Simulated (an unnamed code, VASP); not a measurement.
**TaZn2B3 in VASP and in the unnamed code**

```
Ta Zn B
1.0
     3.01406    0.00000    0.00000
     0.00000    3.01406    0.00000
     0.00000    0.00000    7.23530
Ta Zn B
1 2 3
Cartesian
  0.0000 0.0000 0.0000
  0.0000 0.0000 2.4970
  0.0000 0.0000 4.7384
  1.5070 1.5070 1.7339
  1.5070 1.5070 3.6177
  1.5070 1.5070 5.5014
```

Change from the starting cell: species swapped into the Al3Ni2Pt type (P4/mmm, No. 123).

Alike in both runs: task relaxation of cell and atoms; functional PBE; k mesh 6 × 6 × 4; occupations gaussian, width 0.1 eV; no spin polarisation.

```csv
,VASP,unnamed code
version,VASP 6.6.1,unnamed code
potentials or method,"VASP PAW PBE potentials, release 64 (Ta_pv, Zn, B)","scalar-relativistic, plane waves, PAW"
plane-wave cutoff (eV),600,420
valence electrons in the cell,44,46
```

```tsv
	VASP	unnamed code	unnamed code less VASP
gap on the k mesh at the Fermi level, each at its own relaxed structure (eV)	none	none	-
relaxed volume (Å³/atom)	11.00	10.96	-0.038
relaxed length of the cell vector where the two differ most in proportion (Å)	3.014	3.010	-0.0039
```

A gap of «none» marks a metal or a gap that the smearing closes. VASP's potentials hold 44 valence electrons a cell and the unnamed code's 46, so a difference there can come from the potentials and not from the codes.

Neither program's run includes spin-orbit coupling.

How long it took:

|  | VASP | unnamed code |
| --- | --- | --- |
| wall time | not given | 19 s |
| run on | 1 core | 1 thread |
| processor | virtual AMD Turin | Arm Neoverse V1 |
| launch command | `mpirun -np 1 vasp_std > vasp.out` | `dft run input.yaml --threads 1 --pin off --max-ram 2560MiB --backend cpu --events-out ev --progress --plain --runs-dir out` |

Each time is that of a single run on a host shared with other jobs, which can slow it. The unnamed code's time covers its whole relaxation, of 4 steps. The unnamed code was a development build. These times show the scale of the cost.
